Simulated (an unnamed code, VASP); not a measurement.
LaIr5 in VASP and in the unnamed code

File INCAR:

```
SYSTEM = LaIr5
PREC     = Accurate       ! precision mode
ENCUT    = 560            ! plane-wave cutoff, eV
EDIFF    = 1E-6           ! SCF threshold, eV
ISMEAR   = -1             ! smearing method
SIGMA    = 0.1            ! smearing width, eV
LREAL    = .FALSE.        ! projectors in reciprocal space
LASPH    = .TRUE.         ! aspherical terms in the spheres
NELM     = 200            ! most SCF steps
ALGO     = Normal         ! electronic algorithm
ISIF     = 2              ! what is computed and relaxed
LWAVE    = .FALSE.        ! write WAVECAR
LCHARG   = .TRUE.         ! write CHGCAR
GGA      = CA             ! functional
LELF     = .TRUE.         ! ELF
LVHAR    = .TRUE.       
NBANDS   = 57             ! bands
GGA_COMPAT= .FALSE.      
LMAXMIX  = 6              ! l up to which the mixer works
```

KPOINTS

```
Automatic mesh
0
G
  5 5 6
  0 0 0
```

The input POSCAR:

```
LaIr5
1.0
    5.3367014341      0.0000000000      0.0000000000
   -2.6683507171      4.6217192132      0.0000000000
    0.0000000000      0.0000000000      4.1752132111
La Ir
1 5
Direct
    0.0000000000      0.0000000000      0.0000000000
    0.5000000000      0.0000000000      0.5000000000
    0.5000000000      0.5000000000      0.5000000000
    0.0000000000      0.5000000000      0.5000000000
    0.3333333333      0.6666666667      0.0000000000
    0.6666666667      0.3333333333      0.0000000000
```

Input for the unnamed code:

```yaml
crystal:
  lattice:
    - [5.33670143412366, 0.0, 0.0]
    - [-2.66835071706183, 4.621719213185347, 0.0]
    - [0.0, 0.0, 4.175213211135187]
  atoms:
    - { symbol: La, position: [0.0, 0.0, 0.0] }
    - { symbol: Ir, position: [0.5, 0.0, 0.5] }
    - { symbol: Ir, position: [0.5, 0.5, 0.5] }
    - { symbol: Ir, position: [0.0, 0.5, 0.5] }
    - { symbol: Ir, position: [0.3333333333333333, 0.6666666666666666, 0.0] }
    - { symbol: Ir, position: [0.6666666666666666, 0.3333333333333333, 0.0] }
basis:
  ecutwfc: 420.0
kpoints:
  mp_grid:
    grid: [5, 5, 6]
hamiltonian:
  xc: lda
  pseudopotentials:
    kind: paw
scf:
  occupations:
    method: fermi_dirac
    width: 0.1
output:
  stress: true
```

Alike in both runs: task single point; functional LDA; k mesh 5 × 5 × 6; occupations fermi-dirac, width 0.1 eV; no spin polarisation.

|  | VASP | unnamed code |
| --- | --- | --- |
| version | VASP 6.6.1 | unnamed code |
| potentials or method | VASP PAW LDA potentials, release 64 (La, Ir_sv_GW), cutoff 560 eV | plane waves, PAW |
| valence electrons in the cell | 96 | 96 |

```csv
,VASP,unnamed code,unnamed code less VASP
pressure (GPa),1.3,1.7,+0.42
"traceless stress, the component that is largest in VASP (GPa)",6.44,6.15,-0.290
```

LDA's correlation is that of Perdew and Zunger in VASP and of Perdew and Wang (1992) in the unnamed code.

Neither program's run includes spin-orbit coupling.
